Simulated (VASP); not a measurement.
Write the native input for VASP 6.6.1 that does the following.

- Task: single point
- Functional: r2SCAN
- Potentials or basis: VASP PAW PBE potentials, release 64 (Cd, Si, N)
- Cutoff: 660 eV
- k mesh: 9 × 9 × 4
- Occupations: fermi-dirac, width 0.02 eV
- Spin: no spin polarisation
- Dipole correction: no
- Further INCAR settings: ALGO = Normal; EDIFF = 1e-06; NBANDS = 21

The system is CdSiN2.

```
Cd Si N
1.0
     3.08583    0.00000    0.00000
    -1.54292    2.67241    0.00000
     0.00000    0.00000    5.68656
Cd Si N
1 1 2
Cartesian
  0.0000 1.7816 0.0610
  1.5429 0.8908 2.9775
  0.0000 1.7816 2.3311
  1.5429 0.8908 4.5819
```

These files were run (other wordings do the same):

POSCAR

```
CdSiN2
1.0
    3.0858327990      0.0000000000      0.0000000000
   -1.5429163995      2.6724095957      0.0000000000
    0.0000000000      0.0000000000      5.6865583237
Cd Si N
1 1 2
Direct
    0.3333333333      0.6666666667      0.0107310115
    0.6666666667      0.3333333333      0.5236034721
    0.3333333333      0.6666666667      0.4099277693
    0.6666666667      0.3333333333      0.8057377471
```

INCAR.step1

```
ALGO     = Normal         # electronic algorithm
EDIFF    = 1E-5           # SCF threshold, eV
ENCUT    = 660            # plane-wave cutoff, eV
GGA      = PE             # functional
GGA_COMPAT= F            
ISMEAR   = -1             # smearing method
LASPH    = T              # aspherical terms in the spheres
LCHARG   = F              # write CHGCAR
LREAL    = F              # projectors in reciprocal space
LWAVE    = T              # write WAVECAR
NBANDS   = 21             # bands
NELM     = 120            # most SCF steps
PREC     = Accurate       # precision mode
SIGMA    = 0.02           # smearing width, eV
```

INCAR.step2

```
ALGO     = Normal         # electronic algorithm
EDIFF    = 1E-6           # SCF threshold, eV
ENCUT    = 660            # plane-wave cutoff, eV
GGA_COMPAT= F            
ISIF     = 2              # what is computed and relaxed
ISMEAR   = -1             # smearing method
ISTART   = 1            
LASPH    = T              # aspherical terms in the spheres
LCHARG   = F              # write CHGCAR
LMIXTAU  = T            
LREAL    = F              # projectors in reciprocal space
LWAVE    = F              # write WAVECAR
METAGGA  = R2SCAN         # meta-GGA
NBANDS   = 21             # bands
NELM     = 120            # most SCF steps
PREC     = Accurate       # precision mode
SIGMA    = 0.02           # smearing width, eV
```

KPOINTS

```
k-points
0
Gamma
  9 9 4
```

Potentials or basis: VASP PAW PBE potentials, release 64 (Cd, Si, N).

Run with:

```sh
$ cat potpaw_PBE.64/Cd/POTCAR potpaw_PBE.64/Si/POTCAR potpaw_PBE.64/N/POTCAR > POTCAR
$ cp INCAR.step1 INCAR
$ mpirun -np 1 vasp_std > vasp.out
$ cp INCAR.step2 INCAR
$ mpirun -np 1 vasp_std > vasp.out
```

Results of the run:

```yaml
Pressure: 7.4 GPa
Largest_force: 0.437 eV/Å
Band_gap_on_the_k_mesh: 0.05 eV
```

Caveat: the cell stands under pressure; semilocal functionals underestimate gaps, and a narrow one can read as zero; the PAW data sets were made with another functional, which shifts forces and pressure a little.

Run time: 3.5 min on 1 thread of Intel Xeon 8481C (shared host), peak memory 0.23 GiB.
